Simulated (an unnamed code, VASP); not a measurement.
# Si4P in VASP and in the unnamed code

The input INCAR:

```
SYSTEM = Si4P
  ALGO = Normal
  EDIFF = 1E-6
  EDIFFG = -0.04
  ENCUT = 600
  GGA = PE
  IBRION = 2
  ISIF = 3
  ISMEAR = 0
  LASPH = .TRUE.
  LCHARG = .FALSE.
  LREAL = .FALSE.
  LWAVE = .FALSE.
  NELM = 80
  NSW = 90
  PREC = Accurate
  SIGMA = 0.1
```

KPOINTS

```
k-points
0
G
  6 6 4
  0 0 0
```

File POSCAR:

```
Si4P
1.0
    4.3559474500      0.0000000000      0.0000000000
   -2.1779737300      3.7723611500      0.0000000000
    0.0000000000      0.0000000000      5.5688026100
Si P
4 1
Direct
    0.3333333300      0.6666666700      0.0000000000
    0.6666666700      0.3333333300      0.0000000000
    0.0000000000      0.0000000000      0.2764229900
    0.0000000000      0.0000000000      0.7235770100
    0.0000000000      0.0000000000      0.0000000000
```

Input for the unnamed code:

```yaml
crystal:
  lattice:
    - [4.35594745, 0.0, 0.0]
    - [-2.17797373, 3.77236115, 0.0]
    - [0.0, 0.0, 5.56880261]
  atoms:
    - { symbol: Si, position: [0.33333333, 0.66666667, 0.0] }
    - { symbol: Si, position: [0.66666667, 0.33333333, 0.0] }
    - { symbol: Si, position: [0.0, 0.0, 0.27642299] }
    - { symbol: Si, position: [0.0, 0.0, 0.72357701] }
    - { symbol: P, position: [0.0, 0.0, 0.0] }
basis:
  ecutwfc: 420
kpoints:
  mp_grid: { grid: [6, 6, 4] }
hamiltonian:
  xc: pbe
scf:
  occupations: { method: gaussian, width: 0.1 }
  lower_state_search: "off"
output:
  forces: true
  stress: true
  eigenvalues: true
relax:
  adjacent_minimum: "off"
  f_tol: 0.04
  max_steps: 70
  cell: { stress_tol: 0.4 }
```

Alike in both runs: task relaxation of cell and atoms; functional PBE; k mesh 6 × 6 × 4; occupations gaussian, width 0.1 eV; no spin polarisation.

|  | VASP | unnamed code |
| --- | --- | --- |
| version | VASP 6.6.1 | unnamed code |
| potentials or method | VASP PAW PBE potentials, release 64 (Si, P), cutoff 600 eV | scalar-relativistic, plane waves, PAW |
| valence electrons in the cell | 21 | 21 |

|  | VASP | unnamed code | unnamed code less VASP |
| --- | --- | --- | --- |
| gap on the k mesh at the Fermi level, each at its own relaxed structure (eV) | none | none | - |
| relaxed volume (Å³/atom) | 22.91 | 22.95 | +0.040 |
| relaxed length of the cell vector where the two differ most in proportion (Å) | 4.419 | 4.422 | +0.0028 |

A gap of «none» marks a metal or a gap that the smearing closes.

Noted on VASP's run: the volume moved by over 15 %.

Time and hardware:

- unnamed code: 12 s of wall time on 1 thread of an Intel Xeon 6975P-C (Granite Rapids), started by `dft run input.yaml --threads 1 --pin off --max-ram 2560MiB --backend cpu --events-out ev --progress --plain --runs-dir out`.

Each time is that of a single run on a host shared with other jobs, which can slow it. The unnamed code's time covers its whole relaxation, of 10 steps. The unnamed code was a development build.
